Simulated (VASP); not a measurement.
Set up this calculation in VASP 6.6.1, as the native input.

```yaml
Task: G0W0 quasiparticle levels
Functional: LDA
Potentials_or_basis: VASP PAW LDA potentials, release 64 (Sn_d_GW, Se_GW)
Cutoff: 500 eV
k_mesh: 4 × 4 × 4
Occupations: gaussian, width 0.01 eV
Spin: no spin polarisation
Dipole_correction: no
GW_scheme: G0W0
GW_iterations: 1
Cutoff_of_the_response_function: 100
Frequency_points: 96
Empty_bands: 60
Further_INCAR_settings: ALGO = EVGW0; EDIFF = 1e-08; NBANDS = 70
```

The system is SnSe.

```
CELL_PARAMETERS angstrom
0.00000 3.01000 3.01000
3.01000 0.00000 3.01000
3.01000 3.01000 0.00000
ATOMIC_POSITIONS crystal
Sn 0.00000 0.00000 0.00000
Se 0.50000 0.50000 0.50000
```

These files were run (other wordings do the same):

POSCAR

```
SnSe
1.0
    0.0000000000      3.0100000000      3.0100000000
    3.0100000000      0.0000000000      3.0100000000
    3.0100000000      3.0100000000      0.0000000000
Sn Se
1 1
Direct
    0.0000000000      0.0000000000      0.0000000000
    0.5000000000      0.5000000000      0.5000000000
```

INCAR.step1

```
ALGO = Normal ; EDIFF = 1E-8
ENCUT = 500 ; ISMEAR = 0
LASPH = True ; LCHARG = False
LREAL = False ; LWAVE = True
NELM = 80 ; PREC = Accurate
SIGMA = 0.01
```

INCAR.step2

```
ALGO = Exact ; EDIFF = 1E-8
ENCUT = 500 ; ISMEAR = 0
ISTART = 1 ; LASPH = True
LCHARG = False ; LOPTICS = True
LREAL = False ; LWAVE = True
NBANDS = 70 ; NELM = 1
PREC = Accurate ; SIGMA = 0.01
```

INCAR.step3

```
ALGO = EVGW0 ; EDIFF = 1E-8
ENCUT = 500 ; ENCUTGW = 100.0
ISMEAR = 0 ; ISTART = 1
LASPH = True ; LCHARG = False
LREAL = False ; LWAVE = False
NBANDS = 70 ; NBANDSGW = 18
NELMGW = 1 ; NOMEGA = 96
OMEGAMAX = 30 ; PREC = Accurate
PRECFOCK = Fast ; SIGMA = 0.01
```

KPOINTS

```
k-points
0
Gamma
  4 4 4
```

Potentials or basis: VASP PAW LDA potentials, release 64 (Sn_d_GW, Se_GW).

Command:

```console
$ cat potpaw_LDA.64/Sn_d_GW/POTCAR potpaw_LDA.64/Se_GW/POTCAR > POTCAR
$ cp INCAR.step1 INCAR
$ mpirun -np 1 vasp_std > vasp.out
$ cp INCAR.step2 INCAR
$ mpirun -np 1 vasp_std > vasp.out
$ cp INCAR.step3 INCAR
$ mpirun -np 1 vasp_std > vasp.out
```

Results of the run:

```
Quasiparticle gap                                   : 0.73 eV
Least direct quasiparticle gap                      : 0.73 eV
Band gap of the starting levels on the mesh         : 0.61 eV
Least direct gap of the starting levels on the mesh : 0.61 eV
```

Caveat: the k points lie up to 0.45 Å⁻¹ apart; bands, screening cutoff and mesh are small and nothing is extrapolated, so the quasiparticle values aren't converged; spin-orbit coupling is left out, which moves the levels of the heavy elements.

It took 3.3 min on 1 thread of Intel Xeon 8259CL, with other jobs on the host, peak memory 0.61 GiB.
